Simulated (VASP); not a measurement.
CsH:

```
Cs H
1.0
     0.00000    3.49517    3.49517
     3.49517    0.00000    3.49517
     3.49517    3.49517    0.00000
Cs H
1 1
Direct
  0.00000 0.00000 0.00000
  0.25000 0.25000 0.25000
```

Base run:

| Item | Value |
| --- | --- |
| Program | VASP 6.6.1 |
| Functional | r2SCAN |
| Potentials or basis | VASP PAW PBE potentials, release 64 (Cs_sv, H) |
| Cutoff | 550 eV |
| k mesh | 4 × 4 × 4 |
| Occupations | gaussian, width 0.01 eV |
| Spin | no spin polarisation |

Its results: band gap on the k mesh 3.14 eV (least direct gap 3.18 eV); pressure 0.0 GPa.

Problem. The run is repeated on the same cell with these changes: functional from r2SCAN to LDA; potentials or basis from VASP PAW PBE potentials, release 64 (Cs_sv, H) to VASP PAW LDA potentials, release 64 (Cs_sv, H); cutoff from 550 eV to 500 eV. What comes out?

Solution. Band gap on the k mesh 2.55 eV (least direct gap 2.60 eV); pressure -0.8 GPa.

Caveats: the structure was generated, so it needn't be the stable form of CsH; spin-orbit coupling is left out, which moves the levels of the heavy elements; the PAW data sets were made with another functional, which shifts forces and pressure a little (at least some runs).

A k mesh can miss the band edges.

Wall-clock times with 2 atoms in the input: LDA single point, 17 s on one MPI rank of Intel Xeon (Emerald Rapids); r2SCAN single point, 51 s on one MPI rank of Intel Xeon 8481C. Launch command: `mpirun -np 1 vasp_std > vasp.out`. Each time covers all that its run computed. The hosts were shared, so the times are rough.
